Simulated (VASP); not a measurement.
GaP:

```
CELL_PARAMETERS angstrom
4.25174 0.00000 0.00000
0.00000 4.25174 0.00000
0.00000 0.00000 4.28585
ATOMIC_POSITIONS crystal
Ga 0.50000 0.50000 0.00000
Ga 0.00000 0.00000 0.00000
P 0.50000 0.00000 0.39391
P 0.00000 0.50000 0.60609
```

| Property | Result |
| --- | --- |
| Program | VASP 6.6.1 |
| Task | relaxation of cell and atoms |
| Functional | PBE |
| Potentials or basis | VASP PAW PBE potentials, release 64 (Ga_d, P) |
| Cutoff | 600 eV |
| k mesh | 6 × 6 × 6 |
| Occupations | gaussian, width 0.1 eV |
| Spin | no spin polarisation |

At the start: pressure -6.6 GPa; volume 19.37 Å³/atom.

Task: How do energy, volume and symmetry change on relaxing?

Result: Over 18 steps the energy falls by 183.2 meV/atom and the volume is 19.54 Å³/atom (+0.9 %); space group P4/nmm (No. 129, to 0.1 Å) before and after.

The path:
```
step  energy change (eV)  largest force (eV/Å)  pressure (GPa)  volume (Å³)
   1              0.0000                1.6056           -6.56        77.48
   2             -0.4204                1.0734            1.15        68.90
   3             -0.4305                0.8978            3.16        67.46
   4             -0.5457                0.5066            2.12        69.05
   5             -0.5984                0.1719            1.25        70.79
   6             -0.6018                0.0576            1.14        71.32
   7             -0.6390                0.1549           -0.35        73.32
   8             -0.6566                0.2799           -1.99        75.82
   9             -0.6814                0.2256           -1.26        75.60
  10             -0.7162                0.0030            1.36        74.82
  11             -0.7248                0.0406            0.83        75.97
  12             -0.7290                0.0871            0.42        77.14
  13             -0.7295                0.1041            0.28        77.55
  14             -0.7315                0.0891            0.05        77.91
  15             -0.7323                0.0763           -0.09        78.21
  16             -0.7318                0.0556           -0.55        78.83
  17             -0.7325                0.0692           -0.20        78.40
  18             -0.7329                0.0035            0.16        78.16
```

Final structure:
```
CELL_PARAMETERS angstrom
4.10441 0.00000 0.00000
0.00000 4.10441 0.00000
0.00000 0.00000 4.63991
ATOMIC_POSITIONS crystal
Ga 0.50000 0.50000 0.00000
Ga 0.00000 0.00000 0.00000
P 0.50000 0.00000 0.30282
P 0.00000 0.50000 0.69718
```

Cost: the PBE cell relaxation behind this (4 atoms in its input) took 15 min of wall time on one MPI rank of Intel Xeon Platinum 8259CL (Skylake/Cascade Lake). The command was `mpirun -np 1 vasp_std > vasp.out`. The host was shared with other jobs, which can slow a run.
